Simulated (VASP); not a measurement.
Input of a VASP 6.6.1 run:

INCAR

```
SYSTEM = EuPaO4
PREC = Accurate ; ENCUT = 520
EDIFF = 1E-7 ; ISMEAR = 0
SIGMA = 0.05 ; LREAL = .False.
LASPH = .True. ; NELM = 150
ALGO = Normal ; ISIF = 2
LWAVE = .False. ; LCHARG = .False.
ISPIN = 2 ; MAGMOM = 6.52 0 0 0 0 0
LORBIT = 11 ; LMAXMIX = 6
LDAU = .True. ; LDAUTYPE = 2
LDAUL = 3 -1 -1 ; LDAUU = 4.3 0 0
LDAUJ = 0 0 0 ; LDAUPRINT = 1
GGA = PS ; NBANDS = 40
```

File KPOINTS:

```
regular mesh
0
Gamma
  6 6 4
  0 0 0
```

File POSCAR:

```
EuPaO4
1.0
    3.7879966537      0.0000000000      0.0000000000
    0.0000000000      3.7879966537      0.0000000000
    0.0000000000      0.0000000000      5.4093056304
Eu O Pa
1 4 1
Direct
    0.0000000000      0.0000000000      0.0000000000
    0.5000000000      0.0000000000      0.7358441473
    0.0000000000      0.5000000000      0.2641558527
    0.5000000000      0.0000000000      0.2641558527
    0.0000000000      0.5000000000      0.7358441473
    0.5000000000      0.5000000000      0.5000000000
```

Potentials or basis: VASP PAW PBE potentials, release 64 (Eu, O, Pa).

Launch:

```console
$ cat potpaw_PBE.64/Eu/POTCAR potpaw_PBE.64/O/POTCAR potpaw_PBE.64/Pa/POTCAR > POTCAR
$ mpirun -np 1 vasp_std > vasp.out
```

Question: Estimate the site moments.

Answer: Eu +5.95; O -0.03; Pa +0.01 μB.

Question: Predict the largest force.

Answer: 0.017 eV/Å.

Stress tensor (GPa, compression positive):
```
0.87 0.00 0.00
0.00 0.87 0.00
0.00 0.00 0.99
```

Caveat: the PAW data sets were made with another functional, which shifts forces and pressure a little; a cell with one magnetic atom can't hold antiferromagnetic order, which such compounds often take. The state reached can hang on the start; a lower one may exist.

Run time: the PBEsol+U single point behind this (6 atoms in its input) took 4.2 min of wall time on one MPI rank of Intel Xeon 6975P-C (Granite Rapids). The host was shared with other jobs, which can slow a run.
